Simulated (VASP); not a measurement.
# W2Se3S (an interface model) in VASP: single point with PBEsol+D4

Aim: the single point of W2Se3S (an interface model) with PBEsol+D4.

All numbers are computed with VASP 6.6.1; they aren't measurements. Logs are shortened: lines on timing, memory, paths and dates and some standing lists are left out, and cuts for length are marked.

## (1) The cell of the first run

The cell holds layers of an interface, 6 atoms: a = 3.220 Å, b = 3.220 Å, c = 24.760 Å, α = 90.00°, β = 90.00°, γ = 120.00°.

## (2) Single point, PBEsol+D4

File INCAR:

```
PREC = Accurate
ENCUT = 400
EDIFF = 1E-6
ISMEAR = 0
SIGMA = 0.04
LREAL = False
LASPH = True
NELM = 120
ALGO = Normal
ISIF = 2
LWAVE = False
LCHARG = False
LDIPOL = True
IDIPOL = 3
DIPOL = 0.5 0.5 0.501
GGA = PS
IVDW = 13
NBANDS = 35
GGA_COMPAT = False
NELMDL = -8
```

File KPOINTS:

```
Automatic mesh
0
Gamma
  12 12 1
```

File POSCAR:

```
W2Se3S
1.0
    3.2196942718      0.0000000000      0.0000000000
   -1.6098471359      2.7883370318      0.0000000000
    0.0000000000      0.0000000000     24.7600000000
Se W S
3 2 1
Direct
    0.6666666667      0.3333333333      0.3071143775
    0.6666666667      0.3333333333      0.4435182939
    0.0000000000      0.0000000000      0.6932269752
    0.3333333333      0.6666666667      0.3753767101
    0.3333333333      0.6666666667      0.6245890798
    0.0000000000      0.0000000000      0.5630404762
```

Potentials or basis: VASP PAW PBE potentials, release 64 (Se, W_sv, S).

Run with:

```
$ cat potpaw_PBE.64/Se/POTCAR potpaw_PBE.64/W_sv/POTCAR potpaw_PBE.64/S/POTCAR > POTCAR
$ mpirun -np 1 vasp_std > vasp.out
```

OUTCAR:

```text
PREC = Accurate
   ENCUT = 400
   EDIFF = 1E-6
   ISMEAR = 0
   LREAL = False
   LASPH = True
   NELM = 120
   ISIF = 2
   GGA = PS
   IVDW = 13
   NELMDL = -8

 ion  position               nearest neighbor table
   1  0.667  0.333  0.307-   4 2.51   4 2.51   4 2.51
   2  0.667  0.333  0.444-   4 2.51   4 2.51   4 2.51
   3  0.000  0.000  0.693-   5 2.52   5 2.52   5 2.52
   4  0.333  0.667  0.375-   2 2.51   2 2.51   2 2.51   1 2.51   1 2.51   1 2.51
   5  0.333  0.667  0.625-   6 2.40   6 2.40   6 2.40   3 2.52   3 2.52   3 2.52
   6  0.000  0.000  0.563-   5 2.40   5 2.40   5 2.40

  LATTYP: Found a hexagonal cell.
 ALAT       =     3.2196942718
 C/A-ratio  =     7.6901711497

  Lattice vectors:

 A1 = (   3.2196942718,   0.0000000000,   0.0000000000)
 A2 = (  -1.6098471359,   2.7883370318,   0.0000000000)
 A3 = (   0.0000000000,   0.0000000000,  24.7600000000)

Analysis of symmetry for initial positions (statically):
=====================================================================
 Subroutine PRICEL returns:
 Original cell was already a primitive cell.

 Routine SETGRP: Setting up the symmetry group for a
 hexagonal supercell.

 Subroutine GETGRP returns: Found  6 space group operations
 (whereof  6 operations were pure point group operations)
 out of a pool of 24 trial point group operations.

The static configuration has the point symmetry C_3v.

Analysis of symmetry for dynamics (positions and initial velocities):
=====================================================================
 Subroutine PRICEL returns:
 Original cell was already a primitive cell.

 Routine SETGRP: Setting up the symmetry group for a
 hexagonal supercell.

 Subroutine GETGRP returns: Found  6 space group operations
 (whereof  6 operations were pure point group operations)
 out of a pool of 24 trial point group operations.

The dynamic configuration has the point symmetry C_3v.

 Subroutine INISYM returns: Found  6 space group operations
 (whereof  6 operations are pure point group operations),
 and found     1 'primitive' translations

----------------------------------------------------------------------------------------

                                     Primitive cell

  volume of cell :     222.2852

  direct lattice vectors                    reciprocal lattice vectors
     3.219694272  0.000000000  0.000000000     0.310588496  0.179318352  0.000000000
    -1.609847136  2.788337032  0.000000000     0.000000000  0.358636703  0.000000000
     0.000000000  0.000000000 24.760000000     0.000000000  0.000000000  0.040387722

  length of vectors
     3.219694272  3.219694272 24.760000000     0.358636703  0.358636703  0.040387722

  position of ions in fractional coordinates (direct lattice)
     0.666666667  0.333333333  0.307114377
     0.666666667  0.333333333  0.443518294
     0.000000000  0.000000000  0.693226975
     0.333333333  0.666666667  0.375376710
     0.333333333  0.666666667  0.624589080
     0.000000000  0.000000000  0.563040476

  ion indices of the primitive-cell ions
   primitive index   ion index
                 1           1
                 2           2
                 3           3
                 4           4
                 5           5
                 6           6

----------------------------------------------------------------------------------------

 KPOINTS: Automatic mesh

Automatic generation of k-mesh.
 Grid dimensions read from file:
 generate k-points for:   12   12    1

 Generating k-lattice:

  Cartesian coordinates                     Fractional coordinates (reciprocal lattice)
     0.025882375  0.014943196  0.000000000     0.083333333  0.000000000  0.000000000
     0.000000000  0.029886392  0.000000000     0.000000000  0.083333333  0.000000000
     0.000000000  0.000000000  0.040387722     0.000000000  0.000000000  1.000000000

  Length of vectors
     0.029886392  0.029886392  0.040387722

  Shift w.r.t. Gamma in fractional coordinates (k-lattice)
     0.000000000  0.000000000  0.000000000

 Subroutine IBZKPT returns following result:
 ===========================================

 Found     19 irreducible k-points:

 Following reciprocal coordinates:
            Coordinates               Weight
  0.000000  0.000000  0.000000      1.000000
  0.083333  0.000000  0.000000      6.000000
  0.166667  0.000000  0.000000      6.000000
  0.250000 -0.000000  0.000000      6.000000
  0.333333 -0.000000  0.000000      6.000000
  0.416667 -0.000000  0.000000      6.000000
[... 11 lines left out ...]
  0.333333  0.250000  0.000000     12.000000
  0.333333  0.333333  0.000000      2.000000
   k-points           NKPTS =     19   k-points in BZ     NKDIM =     19   number of bands    NBANDS=     35
   number of dos      NEDOS =    301   number of ions     NIONS =      6
   total plane-waves  NPLWV =  93312
   dimension x,y,z NGX =    24 NGY =   24 NGZ =  162
   dimension x,y,z NGXF=    48 NGYF=   48 NGZF=  324
   ions per type =               3   2   1
   NGX,Y,Z   is equivalent  to a cutoff of  12.39, 12.39, 10.88 a.u.
   NGXF,Y,Z  is equivalent  to a cutoff of  24.78, 24.78, 21.75 a.u.
 SYSTEM =  unknown system
   PREC   = accura    normal or accurate (medium, high low for compatibility)
   ISTART =      0    job   : 0-new  1-cont  2-samecut
   ICHARG =      2    charge: 1-file 2-atom 10-const
   ISPIN  =      1    spin polarized calculation?
   LNONCOLLINEAR =      F non collinear calculations
   LSORBIT =      F    spin-orbit coupling
   LASPH  =      T    aspherical Exc in radial PAW
   ENCUT  =  400.0 eV  29.40 Ry    5.42 a.u.   5.25  5.25 40.38*2*pi/ulx,y,z
   NELM   =    120;   NELMIN=  2; NELMDL= -8     # of ELM steps
   EDIFF  = 0.1E-05   stopping-criterion for ELM
   LREAL  =      F    real-space projection
[... 7 lines left out ...]
   TEBEG  =    0.0;   TEEND  =   0.0 temperature during run
   PSTRESS=    0.0 pullay stress
   NELECT =      52.0000    total number of electrons
   NUPDOWN=      -1.0000    fix difference up-down
   EMIN   =  10.00;   EMAX   =-10.00  energy-range for DOS
   EFERMI =   0.00;   METHOD = LEGACY
   ISMEAR =     0;   SIGMA  =   0.04  broadening in eV -4-tet -1-fermi 0-gaus
   EFERMI_NEDOS =   21; number of points for ismear=-14 and -15
   IALGO  =     38    algorithm
   IMIX   =      4    mixing-type and parameters
     AMIX     =   0.40;   BMIX     =  1.00
     AMIX_MAG =   1.60;   BMIX_MAG =  1.00
  volume/ion in A,a.u.               =      37.05       250.01
  Fermi-wavevector in a.u.,A,eV,Ry     =   1.008724  1.906212 13.844261  1.017524
  Thomas-Fermi vector in A             =   2.141609
   LORBIT       =      0    0 simple, 1 ext, 2 COOP (PROOUT), +10 PAW based schemes
   GGA     = PS    functional components
   LHFCALC =     F    Hartree Fock is set to
   AEXX    =    0.0000 exact exchange contribution
   IVDW    =    13    specifies the selected vdW correction
   LEPSILON=     F    determine dielectric tensor
   LRPA    =     F    only Hartree local field effects (RPA)
 non-spin polarized calculation
 Gauss-broadening in eV      SIGMA  =   0.04
  energy-cutoff  :      400.00
  volume of cell :      222.29
 maximum number of plane-waves:      4061
 NGX is ok and might be reduce to    24
   NGX = 11   NGY = 11   NGZ = 81

 number of electron      52.0000011 magnetization

 dipolmoment           0.000000      0.000000     -0.027961 electrons x Angstroem

 Free energy of the ion-electron system (eV)
  ---------------------------------------------------
  ext. energy  EPLUGINS =         0.00000000
  ---------------------------------------------------
  free energy    TOTEN  =       -47.41092960 eV

  energy without entropy =      -47.41092960  energy(sigma->0) =      -47.41092960

 E-fermi :   1.4683     XC(G=0):  -6.1085

 val. band max:        1.1739995235   @ k =   0.0000   0.0000   0.0000
 cond. band min:       2.2394217230   @ k =   0.3333   0.3333   0.0000
 fundamental gap:      1.0654221995
 Fermi energy:         1.4683309891

 k-point     1 :       0.0000    0.0000    0.0000
  band No.  band energies     occupation
      1     -73.4199      2.00000
      2     -72.7921      2.00000
      3     -37.6894      2.00000
      4     -37.5252      2.00000
      5     -37.5252      2.00000
      6     -37.0988      2.00000
[... 27 lines left out ...]
     34       4.4552      0.00000
     35       5.0719      0.00000

 k-point     2 :       0.0833    0.0000    0.0000
  band No.  band energies     occupation
      1     -73.4189      2.00000
      2     -72.7912      2.00000
      3     -37.6856      2.00000
      4     -37.5456      2.00000
      5     -37.5299      2.00000
      6     -37.0949      2.00000
[... 27 lines left out ...]
     34       4.4879      0.00000
     35       5.3190      0.00000

 k-point     3 :       0.1667    0.0000    0.0000
  band No.  band energies     occupation
      1     -73.4163      2.00000
      2     -72.7885      2.00000
      3     -37.6753      2.00000
      4     -37.6010      2.00000
      5     -37.5429      2.00000
      6     -37.0843      2.00000
[... 27 lines left out ...]
     34       4.9036      0.00000
     35       5.7646      0.00000
[... 533 lines left out ...]
 k-point    18 :       0.3333    0.2500    0.0000
  band No.  band energies     occupation
      1     -73.4042      2.00000
      2     -72.7765      2.00000
      3     -37.7714      2.00000
      4     -37.6817      2.00000
      5     -37.6275      2.00000
      6     -37.1352      2.00000
[... 27 lines left out ...]
     34       5.9304      0.00000
     35       6.4074      0.00000

 k-point    19 :       0.3333    0.3333    0.0000
  band No.  band energies     occupation
      1     -73.4038      2.00000
      2     -72.7760      2.00000
      3     -37.7483      2.00000
      4     -37.7173      2.00000
      5     -37.6256      2.00000
      6     -37.1116      2.00000
[... 27 lines left out ...]
     34       6.1411      0.00000
     35       6.3495      0.00000

------------------------ aborting loop because EDIFF is reached ----------------------------------------

 vacuum level on the upper side and lower side of the slab       (xc-potential included)        -0.463         0.093

  DFT-D4 for vdW energy calculation

  Edisp (eV):   -1.42267

  FORCE on cell =-STRESS in cart. coord.  units (eV):
  Direction    XX          YY          ZZ          XY          YZ          ZX
  --------------------------------------------------------------------------------------
  -------------------------------------------------------------------------------------
  Total       0.30777     0.30777     0.30833     0.00000     0.00000     0.00000
  in kB       2.21834     2.21834     2.22238     0.00000     0.00000     0.00000
  external pressure =        2.22 kB  Pullay stress =        0.00 kB

 VOLUME and BASIS-vectors are now :
 -----------------------------------------------------------------------------
  energy-cutoff  :      400.00
  volume of cell :      222.29
      direct lattice vectors                 reciprocal lattice vectors
     3.219694272  0.000000000  0.000000000     0.310588496  0.179318352  0.000000000
    -1.609847136  2.788337032  0.000000000     0.000000000  0.358636703  0.000000000
     0.000000000  0.000000000 24.760000000     0.000000000  0.000000000  0.040387722

 POSITION                                       TOTAL-FORCE (eV/Angst)
 -----------------------------------------------------------------------------------
      1.60985      0.92945      7.60415        -0.000000      0.000000     -0.063943
      1.60985      0.92945     10.98151         0.000000     -0.000000      0.060439
      0.00000      0.00000     17.16430         0.000000     -0.000000      0.060384
     -0.00000      1.85889      9.29433         0.000000      0.000000     -0.002353
     -0.00000      1.85889     15.46483        -0.000000     -0.000000     -0.035873
      0.00000      0.00000     13.94088         0.000000      0.000000     -0.018654
 -----------------------------------------------------------------------------------
    total drift:                                0.000000     -0.000000     -0.000503

  FREE ENERGIE OF THE ION-ELECTRON SYSTEM (eV)
  ---------------------------------------------------
  free  energy   TOTEN  =       -48.8335967065 eV

  energy  without entropy=      -48.8335967065  energy(sigma->0) =      -48.83359671

 vacuum level on the upper side and lower side of the slab         5.504         6.077
```

It took 2.3 min on 1 thread of Intel Xeon (Emerald Rapids), shared host; peak memory 0.34 GiB.

What came out:

| Quantity | Value |
| --- | --- |
| Free energy | -48.8336 eV |
| Largest force | 0.064 eV/Å |
| Band gap on the k mesh | 1.07 eV (least direct gap 1.14 eV) |
| Dispersion energy per atom | -0.237 eV |

Forces on the atoms (eV/Å):
```
Se   0.000  0.000 -0.064
Se   0.000  0.000  0.060
Se   0.000  0.000  0.060
W    0.000  0.000 -0.002
W    0.000  0.000 -0.036
S    0.000  0.000 -0.019
```

Caveat: the PAW data sets were made with another functional, which shifts forces and pressure a little; spin-orbit coupling is left out, which moves the levels of the heavy elements.
